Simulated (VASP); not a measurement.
Wanted: the native input for a VASP 6.6.1 run.

```yaml
Task: relaxation of cell and atoms
Functional: LDA
Potentials_or_basis: VASP PAW LDA potentials, release 64 (Cl, Ni)
Cutoff: 600 eV
k_mesh: 4 × 4 × 3
Occupations: fermi-dirac, width 0.1 eV
Spin: no spin polarisation
Dipole_correction: no
Further_INCAR_settings: ALGO = Normal; EDIFF = 1e-06; IBRION = 2; EDIFFG = -0.01; NSW = 60; ISIF = 3
```

The structure of NiCl3 lies in POSCAR:

```
NiCl3
1.0
    3.1206840000      5.4051780000      0.0000000000
   -3.1206840000      5.4051780000      0.0000000000
    0.0000000000      0.0000000000      5.6323040000
Cl Ni
6 2
Direct
    0.3100000000      0.6900000000      0.2500000000
    0.3100000000      0.0000000000      0.7500000000
    0.0000000000      0.3100000000      0.2500000000
    0.6900000000      0.3100000000      0.7500000000
    0.6900000000      0.0000000000      0.2500000000
    0.0000000000      0.6900000000      0.7500000000
    0.0000000000      0.0000000000      0.0000000000
    0.0000000000      0.0000000000      0.5000000000
```

One way to write it, as run:

INCAR

```
ALGO = Normal
EDIFF = 1E-6
EDIFFG = -0.01
ENCUT = 600
GGA = CA
IBRION = 2
ISIF = 3
ISMEAR = -1
LASPH = True
LCHARG = False
LREAL = False
LWAVE = False
NELM = 80
NSW = 60
PREC = Accurate
SIGMA = 0.1
```

KPOINTS

```
k-points
0
Gamma
  4 4 3
```

Potentials or basis: VASP PAW LDA potentials, release 64 (Cl, Ni).

Run with:

```console
$ cat potpaw_LDA.64/Cl/POTCAR potpaw_LDA.64/Ni/POTCAR > POTCAR
$ mpirun -np 1 vasp_std > vasp.out
```

Results of the run:

```
Relaxed volume                        : 19.11 Å³/atom
Relaxed cell                          : a = 5.681 Å, b = 5.681 Å, c = 5.471 Å, α = 90.00°, β = 90.00°, γ = 60.00°
Space group after relaxing (to 0.1 Å) : P6_3/mcm (No. 193)
Energy gained by relaxing             : 165.8 meV/atom
Ionic steps                           : 15
Pressure after relaxing               : 0.0 GPa
Largest force after relaxing          : 0.005 eV/Å
Band gap on the k mesh                : zero (bands 31 and 32 overlap by 0.48 eV)
```

Caveat: the k points lie up to 0.38 Å⁻¹ apart in the final cell; the volume moved by over 15 % at a fixed basis, so the end points are rough; the run has no spin polarisation; semilocal functionals often make such compounds metallic where correlation or magnetic order opens a gap, which also shifts bond lengths.

Wall time 21 min on 1 thread of Intel(R) Xeon(R) Platinum 8175M CPU @ 2.50GHz (Skylake/Cascade Lake), with other jobs on the host, peak memory 0.3 GiB.
